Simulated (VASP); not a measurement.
# Ca2AsF (R-3m) in VASP: a series of runs, part 2 of 3

VASP 6.6.1. Earlier steps stand in the parts before.

### 3 Relaxation of cell and atoms, PBE

This run uses another cell than the first one, of 22.11 Å³/atom.

INCAR

```
  ALGO = Normal
  EDIFF = 1E-6
  EDIFFG = -0.05
  ENCUT = 600
  GGA = PE
  IBRION = 2
  ISIF = 3
  ISMEAR = 0
  LASPH = T
  LCHARG = F
  LREAL = F
  LWAVE = F
  NELM = 100
  NSW = 100
  PREC = Accurate
  SIGMA = 0.1
```

KPOINTS

```
k-points
0
Gamma
  6 6 6
```

POSCAR

```
Ca2AsF
1.0
    1.9620704325      1.1328018924      6.6309704918
   -1.9620704325      1.1328018924      6.6309704918
    0.0000000000     -2.2656037848      6.6309704918
Ca As F
2 1 1
Direct
    0.2313000000      0.2313000000      0.2313000000
    0.7687000000      0.7687000000      0.7687000000
    0.5000000000      0.5000000000      0.5000000000
    0.0000000000      0.0000000000      0.0000000000
```

Potentials or basis: VASP PAW PBE potentials, release 64 (Ca_sv, As, F).

Started as:

```bash
cat potpaw_PBE.64/Ca_sv/POTCAR potpaw_PBE.64/As/POTCAR potpaw_PBE.64/F/POTCAR > POTCAR
mpirun -np 1 vasp_std > vasp.out
```

OUTCAR:

```text
EDIFF = 1E-6
   EDIFFG = -0.05
   ENCUT = 600
   GGA = PE
   IBRION = 2
   ISIF = 3
   ISMEAR = 0
   LASPH = T
   LREAL = F
   NELM = 100
   NSW = 100
   PREC = Accurate

 ion  position               nearest neighbor table
   1  0.231  0.231  0.231-   3 2.61   3 2.61   3 2.61
   2  0.769  0.769  0.769-   3 2.61   3 2.61   3 2.61
   3  0.500  0.500  0.500-   1 2.61   1 2.61   2 2.61   2 2.61   1 2.61   2 2.61
   4  0.000  0.000  0.000-

  LATTYP: Found a trigonal (rhomboedric) cell.
 ALAT       =     7.0073340275
 COS(alpha) =     0.8431972980

  Lattice vectors:

 A1 = (   1.9620704325,   1.1328018924,   6.6309704918)
 A2 = (  -1.9620704325,   1.1328018924,   6.6309704918)
 A3 = (   0.0000000000,  -2.2656037848,   6.6309704918)

Analysis of symmetry for initial positions (statically):
=====================================================================
 Subroutine PRICEL returns:
 Original cell was already a primitive cell.

 Routine SETGRP: Setting up the symmetry group for a
 trigonal (rhombohedral) supercell.

 Subroutine GETGRP returns: Found 12 space group operations
 (whereof 12 operations were pure point group operations)
 out of a pool of 12 trial point group operations.

The static configuration has the point symmetry D_3d.

Analysis of symmetry for dynamics (positions and initial velocities):
=====================================================================
 Subroutine PRICEL returns:
 Original cell was already a primitive cell.

 Routine SETGRP: Setting up the symmetry group for a
 trigonal (rhombohedral) supercell.

 Subroutine GETGRP returns: Found 12 space group operations
 (whereof 12 operations were pure point group operations)
 out of a pool of 12 trial point group operations.

The dynamic configuration has the point symmetry D_3d.

 Subroutine INISYM returns: Found 12 space group operations
 (whereof 12 operations are pure point group operations),
 and found     1 'primitive' translations

----------------------------------------------------------------------------------------

                                     Primitive cell

  volume of cell :      88.4294

  direct lattice vectors                    reciprocal lattice vectors
     1.962070433  1.132801892  6.630970492     0.254832850  0.147127814  0.050269163
    -1.962070433  1.132801892  6.630970492    -0.254832850  0.147127814  0.050269163
     0.000000000 -2.265603785  6.630970492     0.000000000 -0.294255629  0.050269163

  length of vectors
     7.007334027  7.007334027  7.007334027     0.298518616  0.298518616  0.298518616

  position of ions in fractional coordinates (direct lattice)
     0.231300000  0.231300000  0.231300000
     0.768700000  0.768700000  0.768700000
     0.500000000  0.500000000  0.500000000
     0.000000000  0.000000000  0.000000000

  ion indices of the primitive-cell ions
   primitive index   ion index
                 1           1
                 2           2
                 3           3
                 4           4

----------------------------------------------------------------------------------------

 KPOINTS: k-points

Automatic generation of k-mesh.
 Grid dimensions read from file:
 generate k-points for:    6    6    6

 Generating k-lattice:

[... 49 lines left out ...]
   NGX,Y,Z   is equivalent  to a cutoff of  13.29, 13.29, 13.29 a.u.
   NGXF,Y,Z  is equivalent  to a cutoff of  26.57, 26.57, 26.57 a.u.
 SYSTEM =  unknown system
   PREC   = accura    normal or accurate (medium, high low for compatibility)
   ISTART =      0    job   : 0-new  1-cont  2-samecut
   ICHARG =      2    charge: 1-file 2-atom 10-const
   ISPIN  =      1    spin polarized calculation?
   LNONCOLLINEAR =      F non collinear calculations
   LSORBIT =      F    spin-orbit coupling
   LASPH  =      T    aspherical Exc in radial PAW
   ENCUT  =  600.0 eV  44.10 Ry    6.64 a.u.  14.00 14.00 14.00*2*pi/ulx,y,z
   NELM   =    100;   NELMIN=  2; NELMDL= -5     # of ELM steps
   EDIFF  = 0.1E-05   stopping-criterion for ELM
   LREAL  =      F    real-space projection
   EDIFFG = -.5E-01   stopping-criterion for IOM
   NSW    =    100    number of steps for IOM
   IBRION =      2    ionic relax: 0-MD 1-quasi-New 2-CG
   NFREE  =      1    steps in history (QN), initial steepest desc. (CG)
   ISIF   =      3    stress and relaxation
   ISYM   =      2    0-nonsym 1-usesym 2-fastsym
   POTIM  = 0.5000    time-step for ionic-motion
   TEBEG  =    0.0;   TEEND  =   0.0 temperature during run
   PSTRESS=    0.0 pullay stress
   NELECT =      32.0000    total number of electrons
   NUPDOWN=      -1.0000    fix difference up-down
   EMIN   =  10.00;   EMAX   =-10.00  energy-range for DOS
   EFERMI =   0.00;   METHOD = LEGACY
   ISMEAR =     0;   SIGMA  =   0.10  broadening in eV -4-tet -1-fermi 0-gaus
   EFERMI_NEDOS =   21; number of points for ismear=-14 and -15
   IALGO  =     38    algorithm
   IMIX   =      4    mixing-type and parameters
     AMIX     =   0.40;   BMIX     =  1.00
     AMIX_MAG =   1.60;   BMIX_MAG =  1.00
  volume/ion in A,a.u.               =      22.11       149.19
  Fermi-wavevector in a.u.,A,eV,Ry     =   1.166610  2.204574 18.517256  1.360980
  Thomas-Fermi vector in A             =   2.303121
   LORBIT       =      0    0 simple, 1 ext, 2 COOP (PROOUT), +10 PAW based schemes
   GGA     = PE    functional components
   LHFCALC =     F    Hartree Fock is set to
   AEXX    =    0.0000 exact exchange contribution
   IVDW    =     0    specifies the selected vdW correction
   LEPSILON=     F    determine dielectric tensor
   LRPA    =     F    only Hartree local field effects (RPA)
 conjugate gradient relaxation of ions
 non-spin polarized calculation
 Gauss-broadening in eV      SIGMA  =   0.10
  energy-cutoff  :      600.00
  volume of cell :       88.43
 maximum number of plane-waves:      2970
   NGX = 27   NGY = 27   NGZ = 27

--------------------------------------- Ionic step        1  -------------------------------------------

 number of electron      32.0000003 magnetization

 Free energy of the ion-electron system (eV)
  ---------------------------------------------------
  ext. energy  EPLUGINS =         0.00000000
  ---------------------------------------------------
  free energy    TOTEN  =       -16.66736481 eV

  energy without entropy =      -16.66736481  energy(sigma->0) =      -16.66736481

------------------------ aborting loop because EDIFF is reached ----------------------------------------

  FORCE on cell =-STRESS in cart. coord.  units (eV):
  Direction    XX          YY          ZZ          XY          YZ          ZX
  --------------------------------------------------------------------------------------
  -------------------------------------------------------------------------------------
  Total        8.9064244      8.9064244      4.9398151      0.0000000      0.0000000      0.0000000
  in kB      161.3678691    161.3678691     89.5002745      0.0000000      0.0000000      0.0000000
  external PRESSURE =     137.4120042 kB  Pullay stress =       0.0000000 kB
[... 95 lines left out ...]
  FREE ENERGIE OF THE ION-ELECTRON SYSTEM (eV)
  ---------------------------------------------------
  free  energy   TOTEN  =       -17.8716983092 eV

  energy  without entropy=      -17.8716983092  energy(sigma->0) =      -17.87169831

 E-fermi :   4.5591     XC(G=0):  -9.7948

 val. band max:        4.0690282787   @ k =   0.0000   0.0000   0.0000
 cond. band min:       5.1268732179   @ k =   0.5000   0.5000  -0.0000
 fundamental gap:      1.0578449392
 Fermi energy:         4.5590886219

 k-point     1 :       0.0000    0.0000    0.0000
  band No.  band energies     occupation
      1     -36.3343      2.00000
      2     -36.2709      2.00000
      3     -20.3024      2.00000
      4     -17.5372      2.00000
      5     -17.3500      2.00000
      6     -17.3500      2.00000
[... 541 lines left out ...]
     19       7.6658      0.00000
     20       8.1456      0.00000

 [... further k-points ...]

[... ionic steps 4 to 8 ...]

--------------------------------------- Ionic step        9  -------------------------------------------

 number of electron      32.0000003 magnetization

------------------------ aborting loop because EDIFF is reached ----------------------------------------
[... 71 lines left out ...]
--------------------------------------- Ionic step       11  -------------------------------------------

 number of electron      32.0000002 magnetization

 Free energy of the ion-electron system (eV)
  ---------------------------------------------------
  ext. energy  EPLUGINS =         0.00000000
  ---------------------------------------------------
  free energy    TOTEN  =       -18.21399330 eV

  energy without entropy =      -18.21399330  energy(sigma->0) =      -18.21399330

 E-fermi :   3.3035     XC(G=0):  -8.9880

 val. band max:        2.8931079376   @ k =   0.0000   0.0000   0.0000
 cond. band min:       3.7025499106   @ k =   0.0000   0.0000   0.0000
 fundamental gap:      0.8094419729
 Fermi energy:         3.3035131905

 k-point     1 :       0.0000    0.0000    0.0000
  band No.  band energies     occupation
      1     -37.7470      2.00000
      2     -37.7278      2.00000
      3     -20.6491      2.00000
      4     -18.8639      2.00000
      5     -18.7492      2.00000
      6     -18.7280      2.00000
[... 574 lines left out ...]
  FREE ENERGIE OF THE ION-ELECTRON SYSTEM (eV)
  ---------------------------------------------------
  free  energy   TOTEN  =       -18.2139933041 eV

  energy  without entropy=      -18.2139933040  energy(sigma->0) =      -18.21399330

 reached required accuracy - stopping structural energy minimisation
```

OSZICAR:

```text
N       E                     dE             d eps       ncg     rms          rms(c)
DAV:   1     0.303124113480E+03    0.30312E+03   -0.16790E+04  1280   0.167E+03
DAV:   2     0.880427547813E+01   -0.29432E+03   -0.28315E+03  1404   0.427E+02
[... 117 lines left out ...]
DAV:   1    -0.182231022565E+02   -0.10052E-01   -0.75752E-01  1280   0.801E+00    0.686E-01
DAV:   2    -0.182166214249E+02    0.64808E-02   -0.26140E-02  1428   0.148E+00    0.344E-01
DAV:   3    -0.182142404223E+02    0.23810E-02   -0.30963E-03  1748   0.562E-01    0.128E-01
DAV:   4    -0.182139755051E+02    0.26492E-03   -0.13283E-03  2184   0.257E-01    0.470E-02
DAV:   5    -0.182139826680E+02   -0.71629E-05   -0.11553E-04  1800   0.936E-02    0.249E-02
DAV:   6    -0.182139926835E+02   -0.10016E-04   -0.18723E-05  1784   0.386E-02    0.538E-03
DAV:   7    -0.182139933041E+02   -0.62060E-06   -0.11477E-06  1032   0.943E-03
  11 F= -.18213993E+02 E0= -.18213993E+02  d E =-.185452E-02
```

CONTCAR:

```text
Ca2AsF
   1.00000000000000
     2.0903809321738991    1.2068819939314783    5.9969201715623850
    -2.0903809321738991    1.2068819939314783    5.9969201715623850
     0.0000000000000000   -2.4137639878629567    5.9969201715623850
  Ca              As              F
     2     1     1
Direct
     0.2511654337690192    0.2511654337690192    0.2511654337690192
     0.7488345662309808    0.7488345662309808    0.7488345662309808
     0.5000000000000000    0.5000000000000000    0.5000000000000000
     0.0000000000000000    0.0000000000000000    0.0000000000000000

  0.00000000E+00  0.00000000E+00  0.00000000E+00
  0.00000000E+00  0.00000000E+00  0.00000000E+00
  0.00000000E+00  0.00000000E+00  0.00000000E+00
  0.00000000E+00  0.00000000E+00  0.00000000E+00
```

Run time: 15 min. Hardware: 1 thread of Intel Xeon 6975P-C (Granite Rapids), shared host; peak memory 0.52 GiB.

What came out:

| Quantity | Value |
| --- | --- |
| Free energy | -18.2140 eV |
| Relaxed volume | 22.69 Å³/atom |
| Relaxed cell | a = 6.464 Å, b = 6.464 Å, c = 6.464 Å, α = 37.73°, β = 37.73°, γ = 37.73° |
| Space group after relaxing (to 0.1 Å) | R-3m (No. 166) |
| Energy gained by relaxing | 386.7 meV/atom |
| Ionic steps | 11 |
| Pressure after relaxing | 0.0 GPa |
| Largest force after relaxing | 0.014 eV/Å |
| Band gap on the k mesh | 0.81 eV |

Forces in eV/Å, atoms in the order of the input:
```
Ca   0.000  0.000 -0.014
Ca   0.000  0.000  0.014
As   0.000  0.000  0.000
F    0.000  0.000  0.000
```

Stress tensor (GPa, compression positive):
```
 0.04  0.00  0.00
 0.00  0.04  0.00
 0.00  0.00 -0.15
```

Step by step:
| step | energy change (eV) | largest force (eV/Å) | pressure (GPa) | volume (Å³) |
| --- | --- | --- | --- | --- |
| 1 | 0.0000 | 3.8981 | 13.74 | 88.43 |
| 2 | -1.0912 | 0.0028 | -4.60 | 114.91 |
| 3 | -1.2043 | 0.7106 | -1.72 | 107.23 |
| 4 | -1.3021 | 0.6474 | -1.38 | 103.92 |
| 5 | -1.4926 | 0.4639 | 0.32 | 94.26 |
| 6 | -1.2299 | 0.0288 | 8.52 | 76.22 |
| 7 | -1.4941 | 0.6106 | 2.09 | 89.89 |
| 8 | -1.5447 | 0.0372 | -0.23 | 91.46 |
| 9 | -1.5448 | 0.0153 | -0.15 | 91.40 |
| 10 | -1.5457 | 0.0147 | -0.11 | 91.18 |
| 11 | -1.5466 | 0.0136 | -0.03 | 90.78 |

Final structure:
```yaml
crystal:
  lattice:
    - [2.09038, 1.20688, 5.99692]
    - [-2.09038, 1.20688, 5.99692]
    - [0.00000, -2.41376, 5.99692]
  atoms:
    - { symbol: Ca, position: [0.25117, 0.25117, 0.25117] }
    - { symbol: Ca, position: [0.74883, 0.74883, 0.74883] }
    - { symbol: As, position: [0.50000, 0.50000, 0.50000] }
    - { symbol: F, position: [0.00000, 0.00000, 0.00000] }
```

Levels at points of the mesh, in eV from the valence-band top:
| k point | band 12 | band 13 | band 14 | band 15 | band 16 | band 17 | band 18 | band 19 | band 20 |
| --- | --- | --- | --- | --- | --- | --- | --- | --- | --- |
| (0.00, 0.00, 0.00) | -5.23 | -5.23 | -1.47 | 0.00 | 0.00 | 0.81 | 2.84 | 2.84 | 3.63 |
| (0.50, 0.00, 0.00) | -5.26 | -5.05 | -2.23 | -1.14 | -0.39 | 2.10 | 2.75 | 2.94 | 4.35 |
| (0.50, 0.50, 0.00) | -5.26 | -5.09 | -2.08 | -0.96 | -0.38 | 1.39 | 2.69 | 3.55 | 4.22 |
| (0.50, 0.50, 0.50) | -5.22 | -5.02 | -2.38 | -0.07 | -0.07 | 2.30 | 2.71 | 3.55 | 3.55 |

A k mesh can miss the band edges.

(Continued in part 3 of 3.)
